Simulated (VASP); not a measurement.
Te2As:

```xyz
3
Lattice="4.0359 0.0000 0.0000 0.0000 4.0359 0.0000 0.0000 0.0000 5.9844" Properties=species:S:1:pos:R:3 pbc="T T T"
Te    2.0180    0.0000    4.6544
Te    0.0000    2.0180    1.3300
As    0.0000    0.0000    2.9922
```

The cell was generated, and may not be a known phase.

```yaml
Program: VASP 6.6.1
Task: relaxation of cell and atoms
Functional: PBE
Potentials_or_basis: VASP PAW PBE potentials, release 64 (Te, As)
Cutoff: 500 eV
k_mesh: 5 × 5 × 3
Occupations: gaussian, width 0.2 eV
Spin: no spin polarisation
```

At the start: pressure 4.4 GPa; volume 32.49 Å³/atom.

**Question.** How do energy, volume and symmetry change on relaxing?

**Answer.** Over 9 steps the energy falls by 100.5 meV/atom and the volume is 31.42 Å³/atom (-3.3 %); space group P-4m2 (No. 115, to 0.1 Å) before and after.

The path:
```tsv
step	energy change (eV)	largest force (eV/Å)	pressure (GPa)	volume (Å³)
1	0.0000	1.0834	4.37	97.48
2	-0.1374	0.0715	-1.84	110.51
3	-0.1584	0.3212	-0.48	106.72
4	-0.1764	0.3210	-0.53	105.75
5	-0.2310	0.2670	-0.76	102.84
6	-0.2863	0.1764	-1.34	96.99
7	-0.2870	0.0563	-1.26	98.22
8	-0.3011	0.0358	-0.21	94.94
9	-0.3016	0.0540	0.02	94.27
```

Final structure:
```xyz
3
Lattice="3.8570 0.0000 0.0000 0.0000 3.8570 0.0000 0.0000 0.0000 6.3369" Properties=species:S:1:pos:R:3 pbc="T T T"
Te    1.9285    0.0000    5.1344
Te    0.0000    1.9285    1.2025
As    0.0000    0.0000    3.1685
```

Caveat: an odd number of electrons without spin polarisation forces a metal; a magnetic or distorted state may lie lower; the relaxation stopped at a loose force limit of 0.08 eV/Å, so its end isn't a converged minimum.

Cost: the PBE cell relaxation behind this (3 atoms in its input) took 2.2 min (wall time) on one MPI rank of Intel Xeon 8481C. The command was `mpirun -np 1 vasp_std > vasp.out`. The host was shared with other jobs.
